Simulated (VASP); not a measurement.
# RbBr (Pm-3m) in VASP: a series of runs

The runs below take RbBr through elastic constants, with PBEsol.

All numbers are computed with VASP 6.6.1; they aren't measurements. Logs are shortened: lines on timing, memory, paths and dates and some standing lists are left out, and cuts for length are marked.

### Step 1. The cell of the first run

The structure is cubic, space group Pm-3m (No. 221). Conventional cell: a = 3.950 Å, b = 3.950 Å, c = 3.950 Å, α = 90.00°, β = 90.00°, γ = 90.00°. Rb (site symmetry m-3m) has 8 Br at 3.42 Å and 6 Rb at 3.95 Å within 4.5 Å. Within 4.5 Å of Br (site symmetry m-3m) lie 8 Rb at 3.42 Å and 6 Br at 3.95 Å.

### Step 2. Elastic constants, PBEsol

File INCAR:

```
  PREC = Accurate
  ENCUT = 600
  EDIFF = 1E-8
  ISMEAR = 0
  SIGMA = 0.01
  LREAL = F
  LASPH = T
  NELM = 80
  ALGO = Normal
  ISIF = 3
  LWAVE = F
  LCHARG = F
  GGA = PS
  IBRION = 6
  NFREE = 2
  POTIM = 0.015
  NSW = 1
```

File KPOINTS:

```
regular mesh
0
Gamma
  6 6 6
```

File POSCAR:

```
RbBr
1.0
    3.9498679224      0.0000000000      0.0000000000
    0.0000000000      3.9498679224      0.0000000000
    0.0000000000      0.0000000000      3.9498679224
Rb Br
1 1
Direct
    0.0000000000      0.0000000000      0.0000000000
    0.5000000000      0.5000000000      0.5000000000
```

Potentials or basis: VASP PAW PBE potentials, release 64 (Rb_sv, Br).

On the command line:

```console
$ cat potpaw_PBE.64/Rb_sv/POTCAR potpaw_PBE.64/Br/POTCAR > POTCAR
$ mpirun -np 1 vasp_std > vasp.out
```

OUTCAR:

```text
PREC = Accurate
   ENCUT = 600
   EDIFF = 1E-8
   ISMEAR = 0
   LREAL = F
   LASPH = T
   NELM = 80
   ISIF = 3
   GGA = PS
   IBRION = 6
   NFREE = 2
   POTIM = 0.015
   NSW = 1

 ion  position               nearest neighbor table
   1  0.000  0.000  0.000-   2 3.42   2 3.42   2 3.42   2 3.42   2 3.42   2 3.42   2 3.42   2 3.42

   2  0.500  0.500  0.500-   1 3.42   1 3.42   1 3.42   1 3.42   1 3.42   1 3.42   1 3.42   1 3.42

  LATTYP: Found a simple cubic cell.
 ALAT       =     3.9498679224

  Lattice vectors:

 A1 = (   3.9498679224,   0.0000000000,   0.0000000000)
 A2 = (   0.0000000000,   3.9498679224,   0.0000000000)
 A3 = (   0.0000000000,   0.0000000000,   3.9498679224)

Analysis of symmetry for initial positions (statically):
=====================================================================
 Subroutine PRICEL returns:
 Original cell was already a primitive cell.

 Routine SETGRP: Setting up the symmetry group for a
 simple cubic supercell.

 Subroutine GETGRP returns: Found 48 space group operations
 (whereof 48 operations were pure point group operations)
 out of a pool of 48 trial point group operations.

The static configuration has the point symmetry O_h .

Analysis of symmetry for dynamics (positions and initial velocities):
=====================================================================
 Subroutine PRICEL returns:
 Original cell was already a primitive cell.

 Routine SETGRP: Setting up the symmetry group for a
 simple cubic supercell.

 Subroutine GETGRP returns: Found 48 space group operations
 (whereof 48 operations were pure point group operations)
 out of a pool of 48 trial point group operations.

The dynamic configuration has the point symmetry O_h .

 Subroutine INISYM returns: Found 48 space group operations
 (whereof 48 operations are pure point group operations),
 and found     1 'primitive' translations

----------------------------------------------------------------------------------------

                                     Primitive cell

  volume of cell :      61.6237

  direct lattice vectors                    reciprocal lattice vectors
     3.949867922  0.000000000  0.000000000     0.253173022  0.000000000  0.000000000
     0.000000000  3.949867922  0.000000000     0.000000000  0.253173022  0.000000000
     0.000000000  0.000000000  3.949867922     0.000000000  0.000000000  0.253173022

  length of vectors
     3.949867922  3.949867922  3.949867922     0.253173022  0.253173022  0.253173022

  position of ions in fractional coordinates (direct lattice)
     0.000000000  0.000000000  0.000000000
     0.500000000  0.500000000  0.500000000

  ion indices of the primitive-cell ions
   primitive index   ion index
                 1           1
                 2           2

----------------------------------------------------------------------------------------

 KPOINTS: regular mesh

Automatic generation of k-mesh.
 Grid dimensions read from file:
 generate k-points for:    6    6    6

 Generating k-lattice:

  Cartesian coordinates                     Fractional coordinates (reciprocal lattice)
     0.042195504  0.000000000  0.000000000     0.166666667  0.000000000  0.000000000
     0.000000000  0.042195504  0.000000000     0.000000000  0.166666667  0.000000000
     0.000000000  0.000000000  0.042195504     0.000000000  0.000000000  0.166666667

  Length of vectors
     0.042195504  0.042195504  0.042195504

  Shift w.r.t. Gamma in fractional coordinates (k-lattice)
     0.000000000  0.000000000  0.000000000

[... 215 lines left out ...]
      6      -0.1797      2.00000
      7      -0.1797      2.00000
      8      -0.0901      2.00000
      9       4.4427      0.00000
     10       5.1892      0.00000
     11       5.2619      0.00000
     12      10.1724      0.00000
[... 331 lines left out ...]
 k-point    24 :      -0.5000    0.0000    0.1667
  band No.  band energies     occupation
      1     -24.8140      2.00000
      2     -12.8785      2.00000
      3      -9.0345      2.00000
      4      -8.8978      2.00000
      5      -8.7334      2.00000
      6      -1.9430      2.00000
      7      -0.5569      2.00000
      8      -0.2848      2.00000
      9       6.6770      0.00000
     10       7.2515      0.00000
     11       8.2215      0.00000
     12       9.3193      0.00000

 [... further k-points ...]

[... ionic steps 4 to 14 ...]

--------------------------------------- Ionic step       15  -------------------------------------------

 number of electron      15.9999999 magnetization

------------------------ aborting loop because EDIFF is reached ----------------------------------------
[... 67 lines left out ...]
--------------------------------------- Ionic step       17  -------------------------------------------

 number of electron      15.9999999 magnetization

 Free energy of the ion-electron system (eV)
  ---------------------------------------------------
  ext. energy  EPLUGINS =         0.00000000
  ---------------------------------------------------
  free energy    TOTEN  =        -6.26480973 eV

  energy without entropy =       -6.26480973  energy(sigma->0) =       -6.26480973

 E-fermi :  -0.0333     XC(G=0):  -8.7059

 val. band max:       -0.0854697662   @ k =   0.0000   0.5000   0.5000
 cond. band min:       4.2954057772   @ k =   0.0000   0.0000   0.0000
 fundamental gap:      4.3808755435
 Fermi energy:        -0.0333248927

 k-point     1 :       0.0000    0.0000    0.0000
  band No.  band energies     occupation
      1     -24.9608      2.00000
      2     -12.9681      2.00000
      3      -8.9280      2.00000
      4      -8.9280      2.00000
      5      -8.9280      2.00000
      6      -0.2399      2.00000
      7      -0.2397      2.00000
      8      -0.2397      2.00000
      9       4.2954      0.00000
     10       5.1662      0.00000
     11       5.1669      0.00000
     12      10.1525      0.00000
[... 331 lines left out ...]
 k-point    24 :       0.0000    0.1667    0.1667
  band No.  band energies     occupation
      1     -24.9423      2.00000
      2     -12.9595      2.00000
      3      -9.0528      2.00000
      4      -8.9027      2.00000
      5      -8.8893      2.00000
      6      -1.0274      2.00000
      7      -0.6046      2.00000
      8      -0.2868      2.00000
      9       5.5409      0.00000
     10       5.8650      0.00000
     11       6.3666      0.00000
     12       9.3566      0.00000

 [... further k-points ...]

------------------------ aborting loop because EDIFF is reached ----------------------------------------

  FORCE on cell =-STRESS in cart. coord.  units (eV):
  Direction    XX          YY          ZZ          XY          YZ          ZX
  --------------------------------------------------------------------------------------
  -------------------------------------------------------------------------------------
  Total        0.7949568      0.7953450      0.7953450      0.0000000      0.0000000      0.0000000
  in kB       20.6683780     20.6784710     20.6784710      0.0000000      0.0000000      0.0000000
  external PRESSURE =      20.6751067 kB  Pullay stress =       0.0000000 kB
[... 17 lines left out ...]
  FREE ENERGIE OF THE ION-ELECTRON SYSTEM (eV)
  ---------------------------------------------------
  free  energy   TOTEN  =        -6.2648097263 eV

  energy  without entropy=       -6.2648097263  energy(sigma->0) =       -6.26480973

 INTERNAL STRAIN TENSORS FROM STRAINED CELLS
 ============================================

 INTERNAL STRAIN TENSOR FOR ION    1 for displacements in x,y,z  (eV/Angst):
          X           Y           Z          XY          YZ          ZX
  --------------------------------------------------------------------------------
  x     0.00000     0.00000     0.00000     0.00000     0.00000    -0.00000
  y     0.00000     0.00000     0.00000     0.00000     0.00000     0.00000
  z     0.00000     0.00000     0.00000     0.00000     0.00000     0.00000

 INTERNAL STRAIN TENSORS FROM DISPLACED ATOMS
 ============================================

 INTERNAL STRAIN TENSOR FOR ION    1 for displacements in x,y,z  (eV/Angst):
          X           Y           Z          XY          YZ          ZX
  --------------------------------------------------------------------------------
  x     0.00000     0.00000     0.00000     0.00000     0.00000     0.00000
  y     0.00000     0.00000     0.00000     0.00000     0.00000     0.00000
  z     0.00000     0.00000     0.00000     0.00000     0.00000     0.00000

 INTERNAL STRAIN TENSOR FOR ION    2 for displacements in x,y,z  (eV/Angst):
          X           Y           Z          XY          YZ          ZX
  --------------------------------------------------------------------------------
  x     0.00000     0.00000     0.00000     0.00000     0.00000     0.00000
  y     0.00000     0.00000     0.00000     0.00000     0.00000     0.00000
  z     0.00000     0.00000     0.00000     0.00000     0.00000     0.00000

 Eigenvectors and eigenvalues of the dynamical matrix
 ----------------------------------------------------

   1 f  =    2.919895 THz    18.346243 2PiTHz   97.397223 cm-1    12.075711 meV
             X         Y         Z           dx          dy          dz
      0.000000  0.000000  0.000000     0.000000   -0.695711   -0.000000
      1.974934  1.974934  1.974934     0.000000    0.718322    0.000000
[... 21 lines left out ...]
   6 f/i=    0.002444 THz     0.015358 2PiTHz    0.081536 cm-1     0.010109 meV
             X         Y         Z           dx          dy          dz
      0.000000  0.000000  0.000000    -0.718322   -0.000000    0.000000
      1.974934  1.974934  1.974934    -0.695711    0.000000    0.000000

--------------------------------------------------------------------------------------------------------

 ELASTIC MODULI CONTR FROM IONIC RELAXATION (kBar)
 Direction    XX          YY          ZZ          XY          YZ          ZX
 --------------------------------------------------------------------------------
 XX           0.0000      0.0000      0.0000      0.0000      0.0000      0.0000
 YY           0.0000      0.0000      0.0000      0.0000      0.0000      0.0000
 ZZ           0.0000      0.0000      0.0000      0.0000      0.0000      0.0000
 XY           0.0000      0.0000      0.0000      0.0000      0.0000      0.0000
 YZ           0.0000      0.0000      0.0000      0.0000      0.0000      0.0000
 ZX           0.0000      0.0000      0.0000      0.0000      0.0000      0.0000
 --------------------------------------------------------------------------------

 TOTAL ELASTIC MODULI (kBar)
 Direction    XX          YY          ZZ          XY          YZ          ZX
 --------------------------------------------------------------------------------
 XX         471.9554    138.0612    138.0612      0.0000     -0.0000     -0.0000
 YY         138.0612    471.9554    138.0612      0.0000      0.0000      0.0000
 ZZ         138.0612    138.0612    471.9554     -0.0000      0.0000      0.0000
 XY           0.0000      0.0000     -0.0000    136.3764      0.0000      0.0000
 YZ          -0.0000      0.0000      0.0000      0.0000    136.3764      0.0000
 ZX          -0.0000      0.0000      0.0000      0.0000      0.0000    136.3764
 --------------------------------------------------------------------------------
```

Run time: 3.9 min. Hardware: 1 thread of Intel Xeon Platinum 8488C (Sapphire Rapids), shared host; peak memory 0.28 GiB.

What came out:

* Elastic constants C11, C12, C44: 49, 16, 14 GPa
* Voigt bulk modulus: 27 GPa
* Highest phonon frequency at Γ, LO-TO splitting left out: 97 cm⁻¹

Phonon frequencies in cm⁻¹ (negative: imaginary):
```
              q point     frequencies
(0.000, 0.000, 0.000)  0 0 0 97 97 97
```

Elastic tensor in Voigt notation (GPa, in the Cartesian axes of the cell as first typed):
```
49 16 16  0  0  0
16 49 16  0  0  0
16 16 49  0  0  0
 0  0  0 14  0  0
 0  0  0  0 14  0
 0  0  0  0  0 14
```

Clamped-ion elastic tensor (GPa):
```
49 16 16  0  0  0
16 49 16  0  0  0
16 16 49  0  0  0
 0  0  0 14  0  0
 0  0  0  0 14  0
 0  0  0  0  0 14
```

Note on the elastic constants: the cell is under a pressure of 2.1 GPa, the mean of the first three numbers on the first "in kB" line of OUTCAR. That line isn't among those quoted here. With IBRION = 6, VASP's tables follow a convention in which the nine constants of the upper-left block (C11, C12, …, C33) lack the cell's pressure, while stability, moduli and sound speeds follow from the slopes of stress against strain, which include it. So 2.1 GPa was added to those nine, and the others, such as C44, are unchanged. That makes C11 49 GPa in place of 47, and the Voigt bulk modulus 27 GPa in place of 25. The table in the OUTCAR excerpt is as VASP printed it.

Caveat: the cell is under stress, which shifts elastic constants; the PAW data sets were made with another functional, which shifts forces and pressure a little.

### Step 3. Elastic constants, PBEsol

This run uses another cell than the first one, of 32.09 Å³/atom.

File INCAR:

```
SYSTEM = RbBr
ALGO = Normal
EDIFF = 1E-8
ENCUT = 600
GGA = PS
IBRION = 6
ISIF = 3
ISMEAR = 0
LASPH = .True.
LCHARG = .True.
LREAL = .False.
LWAVE = .False.
NELM = 100
NFREE = 2
NSW = 1
POTIM = 0.015
PREC = Accurate
SIGMA = 0.01
```

File KPOINTS:

```
k-points
0
Gamma
  6 6 6
  0 0 0
```

File POSCAR:

```
RbBr
1.0
    4.0035468074      0.0000000000      0.0000000000
    0.0000000000      4.0035468074      0.0000000000
    0.0000000000      0.0000000000      4.0035468074
Rb Br
1 1
Direct
    0.0000000000      0.0000000000      0.0000000000
    0.5000000000      0.5000000000      0.5000000000
```

Potentials or basis: VASP PAW PBE potentials, release 64 (Rb_sv, Br).

On the command line:

```console
$ cat potpaw_PBE.64/Rb_sv/POTCAR potpaw_PBE.64/Br/POTCAR > POTCAR
$ mpirun -np 1 vasp_std > vasp.out
```

OUTCAR:

```text
SYSTEM = RbBr
   EDIFF = 1E-8
   ENCUT = 600
   GGA = PS
   IBRION = 6
   ISIF = 3
   ISMEAR = 0
   LASPH = .True.
   LREAL = .False.
   NELM = 100
   NFREE = 2
   NSW = 1
   POTIM = 0.015
   PREC = Accurate

 ion  position               nearest neighbor table
   1  0.000  0.000  0.000-   2 3.47   2 3.47   2 3.47   2 3.47   2 3.47   2 3.47   2 3.47   2 3.47

   2  0.500  0.500  0.500-   1 3.47   1 3.47   1 3.47   1 3.47   1 3.47   1 3.47   1 3.47   1 3.47

  LATTYP: Found a simple cubic cell.
 ALAT       =     4.0035468074

  Lattice vectors:

 A1 = (   4.0035468074,   0.0000000000,   0.0000000000)
[... 781 lines left out ...]
          X           Y           Z          XY          YZ          ZX
  --------------------------------------------------------------------------------
  x     0.00000     0.00000     0.00000     0.00000     0.00000     0.00000
  y     0.00000     0.00000     0.00000     0.00000     0.00000     0.00000
  z     0.00000     0.00000     0.00000     0.00000     0.00000     0.00000

 INTERNAL STRAIN TENSOR FOR ION    2 for displacements in x,y,z  (eV/Angst):
          X           Y           Z          XY          YZ          ZX
  --------------------------------------------------------------------------------
  x     0.00000     0.00000     0.00000     0.00000     0.00000     0.00000
  y     0.00000     0.00000     0.00000     0.00000     0.00000     0.00000
  z     0.00000     0.00000     0.00000     0.00000     0.00000     0.00000

 Eigenvectors and eigenvalues of the dynamical matrix
 ----------------------------------------------------

   1 f  =    2.624280 THz    16.488836 2PiTHz   87.536552 cm-1    10.853144 meV
             X         Y         Z           dx          dy          dz
      0.000000  0.000000  0.000000    -0.642199   -0.268953   -0.000000
      2.001773  2.001773  2.001773     0.662087    0.277282   -0.000000
[... 21 lines left out ...]
   6 f/i=    0.004143 THz     0.026033 2PiTHz    0.138206 cm-1     0.017135 meV
             X         Y         Z           dx          dy          dz
      0.000000  0.000000  0.000000    -0.002532    0.141334   -0.703749
      2.001773  2.001773  2.001773    -0.002456    0.137089   -0.682610

--------------------------------------------------------------------------------------------------------

 ELASTIC MODULI CONTR FROM IONIC RELAXATION (kBar)
 Direction    XX          YY          ZZ          XY          YZ          ZX
 --------------------------------------------------------------------------------
 XX           0.0000      0.0000      0.0000      0.0000      0.0000      0.0000
 YY           0.0000      0.0000      0.0000      0.0000      0.0000      0.0000
 ZZ           0.0000      0.0000      0.0000      0.0000      0.0000      0.0000
 XY           0.0000      0.0000      0.0000      0.0000      0.0000      0.0000
 YZ           0.0000      0.0000      0.0000      0.0000      0.0000      0.0000
 ZX           0.0000      0.0000      0.0000      0.0000      0.0000      0.0000
 --------------------------------------------------------------------------------

 TOTAL ELASTIC MODULI (kBar)
 Direction    XX          YY          ZZ          XY          YZ          ZX
 --------------------------------------------------------------------------------
 XX         426.0272    105.6912    105.6912      0.0000     -0.0000     -0.0000
 YY         105.6912    426.0272    105.6912     -0.0000      0.0000     -0.0000
 ZZ         105.6912    105.6912    426.0272      0.0000      0.0000     -0.0000
 XY           0.0000     -0.0000      0.0000    106.3482      0.0000      0.0000
 YZ          -0.0000      0.0000      0.0000      0.0000    106.3482      0.0000
 ZX          -0.0000     -0.0000     -0.0000      0.0000      0.0000    106.3482
 --------------------------------------------------------------------------------
```

OSZICAR:

```text
N       E                     dE             d eps       ncg     rms          rms(c)
DAV:   1     0.889616165267E+02    0.88962E+02   -0.76195E+03   480   0.131E+03
[... 199 lines left out ...]
DAV:   3    -0.628955577328E+01    0.50372E-04   -0.28962E-04  1320   0.110E-01    0.582E-02
DAV:   4    -0.628952515607E+01    0.30617E-04   -0.19301E-04  1120   0.842E-02    0.197E-02
DAV:   5    -0.628952725932E+01   -0.21032E-05   -0.25647E-05  1080   0.286E-02    0.695E-03
DAV:   6    -0.628952752872E+01   -0.26940E-06   -0.13906E-06  1124   0.974E-03    0.158E-03
DAV:   7    -0.628952748942E+01    0.39297E-07   -0.40452E-07  1176   0.392E-03    0.757E-04
DAV:   8    -0.628952750803E+01   -0.18613E-07   -0.65517E-08  1124   0.174E-03    0.355E-04
DAV:   9    -0.628952750836E+01   -0.32855E-09   -0.11811E-09   608   0.302E-04
  17 F= -.62895275E+01 E0= -.62895275E+01  d E =-.171176E-45
```

Wall time 4.3 min (1 thread of Intel Xeon Platinum 8488C (Sapphire Rapids), shared host); peak memory 0.27 GiB.

Results:

```yaml
Elastic_constants_C11_C12_C44: 44, 12, 11 GPa
Voigt_bulk_modulus: 22 GPa
Highest_phonon_frequency_at_Γ_LO-TO_splitting_left_out: 88 cm⁻¹
```

Phonon frequencies in cm⁻¹ (negative: imaginary):
```csv
q point,frequencies
"(0.000, 0.000, 0.000)",0 0 0 88 88 88
```

Elastic tensor in Voigt notation (GPa, in the Cartesian axes of the cell as first typed):
```
44 12 12  0  0  0
12 44 12  0  0  0
12 12 44  0  0  0
 0  0  0 11  0  0
 0  0  0  0 11  0
 0  0  0  0  0 11
```

Clamped-ion elastic tensor (GPa):
```
44 12 12  0  0  0
12 44 12  0  0  0
12 12 44  0  0  0
 0  0  0 11  0  0
 0  0  0  0 11  0
 0  0  0  0  0 11
```

Note on the elastic constants: here the cell is under a pressure of 1.1 GPa, so 1.1 GPa was added to the nine constants of the upper-left block (C11, C12, …, C33). That makes C11 44 GPa in place of 43, and the Voigt bulk modulus 22 GPa in place of 21. The table in the OUTCAR excerpt is as VASP printed it.

Caveat: the cell is under stress, which shifts elastic constants; the PAW data sets were made with another functional, which shifts forces and pressure a little.

[end of part 1 of 2]
